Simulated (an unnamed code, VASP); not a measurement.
**TaN in VASP and in the unnamed code**

Contents of INCAR:

```
SYSTEM = TaN
PREC = Accurate
ENCUT = 520
EDIFF = 1E-6
ISMEAR = 0
SIGMA = 0.1
LREAL = .FALSE.
LASPH = .TRUE.
NELM = 100
ALGO = Normal
ISIF = 2
LWAVE = .FALSE.
LCHARG = .FALSE.
GGA = PS
NBANDS = 33
```

Contents of KPOINTS:

```
regular mesh
0
G
  8 8 10
  0 0 0
```

POSCAR

```
TaN
1.0
    5.2329086489     -0.0086070988      0.0243694965
   -2.6239082906      4.5320940681     -0.0127235892
    0.0136676000     -0.0003489600      2.9117513200
Ta N
3 3
Direct
    0.0114805246      0.0076052129     -0.0044635488
    0.3228587735      0.6661611371      0.5083562586
    0.6621010572      0.3303313342      0.4937104539
    0.5076071311      0.0013473364     -0.0033321871
    0.4969203525      0.4818098450     -0.0029745530
   -0.0009678389      0.5127451343      0.0087035763
```

Input for the unnamed code:

```yaml
crystal:
  lattice:
    - [5.2329086489, -0.0086070988, 0.0243694965]
    - [-2.6239082906, 4.5320940681, -0.0127235892]
    - [0.0136676, -0.00034896, 2.91175132]
  atoms:
    - { symbol: Ta, position: [0.0114805246, 0.0076052129, -0.0044635488] }
    - { symbol: Ta, position: [0.3228587735, 0.6661611371, 0.5083562586] }
    - { symbol: Ta, position: [0.6621010572, 0.3303313342, 0.4937104539] }
    - { symbol: "N", position: [0.5076071311, 0.0013473364, -0.0033321871] }
    - { symbol: "N", position: [0.4969203525, 0.481809845, -0.002974553] }
    - { symbol: "N", position: [-0.0009678389, 0.5127451343, 0.0087035763] }
basis:
  ecutwfc: 420
kpoints:
  mp_grid: { grid: [8, 8, 10] }
hamiltonian:
  xc: pbesol
scf:
  occupations: { method: gaussian, width: 0.1 }
output:
  forces: true
  stress: true
  eigenvalues: true
  populations: true
```

Change from the starting cell: all atoms moved at random, cell strained at random.

Alike in both runs: task single point; functional PBEsol; k mesh 8 × 8 × 10; occupations gaussian, width 0.1 eV; no spin polarisation.

```csv
,VASP,unnamed code
version,VASP 6.6.1,unnamed code
potentials or method,"VASP PAW PBE potentials, release 64 (Ta_pv, N)","scalar-relativistic, plane waves, PAW"
plane-wave cutoff (eV),520,420
valence electrons in the cell,48,54
```

```tsv
	VASP	unnamed code	unnamed code less VASP
gap on the k mesh at the Fermi level (eV)	none	none	-
pressure (GPa)	-1.7	-2.6	-0.89
traceless stress, the component that is largest in VASP (GPa)	-1.97	-1.95	+0.021
rms of the force components (eV/Å)	0.854	0.844	-0.0099
```

VASP's potentials were made for PBE, not for PBEsol. Atom by atom the forces differ by 0.010 eV/Å (rms over components). A gap of «none» marks a metal or a gap that the smearing closes. VASP's potentials hold 48 valence electrons a cell and the unnamed code's 54, so a difference there can come from the potentials and not from the codes.

Neither program's run includes spin-orbit coupling.
